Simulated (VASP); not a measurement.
The system is TlBr.

```
Tl Br
1.0
     3.98000    0.00000    0.00000
     0.00000    3.98000    0.00000
     0.00000    0.00000    3.98000
Tl Br
1 1
Cartesian
  0.0000 0.0000 0.0000
  1.9900 1.9900 1.9900
```

Base run:

```yaml
Program: VASP 6.6.1
Functional: PBE
Potentials_or_basis: VASP PAW PBE potentials, release 64 (Tl_d, Br)
Cutoff: 500 eV
k_mesh: 6 × 6 × 6
Occupations: fermi-dirac, width 0.02 eV
Spin: no spin polarisation
```

Its results: band gap on the k mesh 1.86 eV; pressure 1.2 GPa.

Question: The run is repeated on the same cell with these changes: k mesh from 6 × 6 × 6 to 3 × 3 × 3. What comes out?

Answer: Band gap on the k mesh 3.64 eV; pressure 1.1 GPa.

Caveats: some runs use coarse meshes; spin-orbit coupling is left out, which moves the levels of the heavy elements; an odd mesh through Γ misses points on the zone boundary, where band edges can lie (at least some runs).

Of two timed runs behind this (PBE single point; inputs of 2 atoms), the shorter took 8.2 s of wall time and the longer 15 s, on one MPI rank of Intel Xeon Platinum 8259CL (Skylake/Cascade Lake). The hosts were shared with other jobs, which can slow a run.
